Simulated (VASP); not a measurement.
A run of VASP 6.6.1 is set up as follows.

Contents of INCAR:

```
SYSTEM = P
PREC     = Accurate       ! precision mode
ENCUT    = 500            ! plane-wave cutoff, eV
EDIFF    = 1E-6           ! SCF threshold, eV
ISMEAR   = -1             ! smearing method
SIGMA    = 0.1            ! smearing width, eV
LREAL    = .False.        ! projectors in reciprocal space
LASPH    = .True.         ! aspherical terms in the spheres
NELM     = 120            ! most SCF steps
ALGO     = Normal         ! electronic algorithm
ISIF     = 2              ! what is computed and relaxed
LWAVE    = .False.        ! write WAVECAR
LCHARG   = .True.         ! write CHGCAR
GGA      = RE             ! functional
LELF     = .True.         ! ELF
LVHAR    = .True.       
NBANDS   = 8              ! bands
GGA_COMPAT= .False.
```

File KPOINTS:

```
Automatic mesh
0
Gamma
  14 14 14
  0 0 0
```

Contents of POSCAR:

```
P
1.0
   -1.5314804126      1.5314804126      1.5314804126
    1.5314804126     -1.5314804126      1.5314804126
    1.5314804126      1.5314804126     -1.5314804126
P
1
Direct
    0.0000000000      0.0000000000      0.0000000000
```

Potentials or basis: VASP PAW PBE potentials, release 64 (P).

Launch:

```bash
$ cat potpaw_PBE.64/P/POTCAR > POTCAR
$ mpirun -np 1 vasp_std > vasp.out
```

(1) Predict the pressure.

(2) Estimate the band gap on the k mesh.

## Answers

(1) -0.5 GPa.

(2) zero (an odd number of electrons rules out a gap without spin polarisation).

Caveat: the PAW data sets were made with another functional, which shifts forces and pressure a little; an odd number of electrons without spin polarisation forces a metal; a magnetic or distorted state may lie lower.

Run time: the revPBE single point behind this needed 6.9 s on one MPI rank of Intel Xeon (Emerald Rapids). The host was shared with other jobs.
